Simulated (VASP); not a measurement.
Input of a VASP 6.6.1 run:

The input INCAR:

```
PREC     = Accurate       # precision mode
ENCUT    = 600            # plane-wave cutoff, eV
EDIFF    = 1E-6           # SCF threshold, eV
ISMEAR   = 0              # smearing method
SIGMA    = 0.1            # smearing width, eV
LREAL    = F              # projectors in reciprocal space
LASPH    = T              # aspherical terms in the spheres
NELM     = 100            # most SCF steps
ALGO     = Fast           # electronic algorithm
ISIF     = 3              # what is computed and relaxed
LWAVE    = F              # write WAVECAR
LCHARG   = F              # write CHGCAR
GGA      = PE             # functional
IBRION   = 2              # ionic algorithm
NSW      = 60             # ionic steps
EDIFFG   = -0.01          # ionic threshold
```

Contents of KPOINTS:

```
regular mesh
0
Gamma
  14 14 14
```

The input POSCAR:

```
Al4Co
1.0
   -1.3907006263      1.3907006263      9.4362573064
    1.3907006263     -1.3907006263      9.4362573064
    1.3907006263      1.3907006263     -9.4362573064
Al Co
4 1
Direct
    0.8065798692      0.8065798692      0.0000000000
    0.4205365608      0.4205365608      0.0000000000
    0.1934201308      0.1934201308      0.0000000000
    0.5794634392      0.5794634392      0.0000000000
    0.0000000000      0.0000000000      0.0000000000
```

Potentials or basis: VASP PAW PBE potentials, release 64 (Al, Co).

Launch:

```bash
$ cat potpaw_PBE.64/Al/POTCAR potpaw_PBE.64/Co/POTCAR > POTCAR
$ mpirun -np 1 vasp_std > vasp.out
```

Question: Predict the space group after relaxing (to 0.1 Å).

Answer: I4/mmm (No. 139).

Question: Estimate the relaxed volume.

Answer: 14.59 Å³/atom.

Question: Estimate the band gap on the k mesh.

Answer: Zero (an odd number of electrons rules out a gap without spin polarisation).

Final structure:
```
Al Co
1.0
    -1.39056    1.39056    9.43399
     1.39056   -1.39056    9.43399
     1.39056    1.39056   -9.43399
Al Co
4 1
Direct
  0.80658 0.80658 0.00000
  0.42054 0.42054 0.00000
  0.19342 0.19342 0.00000
  0.57946 0.57946 0.00000
  0.00000 0.00000 0.00000
```

Caveat: the run has no spin polarisation. Spin polarisation is off, so any magnetic state and its effect on volume and gap are missing.

The PBE cell relaxation behind this (5 atoms in its input) took 74 min of wall time on one MPI rank of Intel Xeon Platinum 8488C (Sapphire Rapids). The host was shared, so the time is rough.
